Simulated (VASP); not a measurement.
A run of VASP 6.6.1 is set up as follows.

Contents of INCAR:

```
ALGO     = Normal         # electronic algorithm
EDIFF    = 1E-6           # SCF threshold, eV
ENCUT    = 680            # plane-wave cutoff, eV
GGA_COMPAT= F            
ISIF     = 2              # what is computed and relaxed
ISMEAR   = -1             # smearing method
LASPH    = T              # aspherical terms in the spheres
LCHARG   = F              # write CHGCAR
LREAL    = F              # projectors in reciprocal space
LWAVE    = F              # write WAVECAR
NBANDS   = 14             # bands
NELM     = 120            # most SCF steps
PREC     = Accurate       # precision mode
SIGMA    = 0.1            # smearing width, eV
```

The input KPOINTS:

```
k-points
0
Gamma
  16 16 16
```

Contents of POSCAR:

```
Mn
1.0
    2.1996485207      0.0000000000      0.0000000000
    0.0000000000      2.1996485207      0.0000000000
    0.0000000000      0.0000000000      2.1996485207
Mn
1
Direct
    0.0000000000      0.0000000000      0.0000000000
```

Potentials or basis: VASP PAW LDA potentials, release 64 (Mn_sv).

Command:

```sh
$ cat potpaw_LDA.64/Mn_sv/POTCAR > POTCAR
$ mpirun -np 1 vasp_std > vasp.out
```

Task: What does it give for the pressure?

Result: 10.6 GPa.

Task: What does it give for the band gap on the k mesh?

Result: Zero (an odd number of electrons rules out a gap without spin polarisation).

Caveat: the cell stands under pressure; the run has no spin polarisation. Spin polarisation is off, so any magnetic state and its effect on volume and gap are missing.

Timing: the LDA single point behind this took 11 s on one MPI rank of Intel Xeon 6975P-C (Granite Rapids). The host was shared with other jobs, which can slow a run.
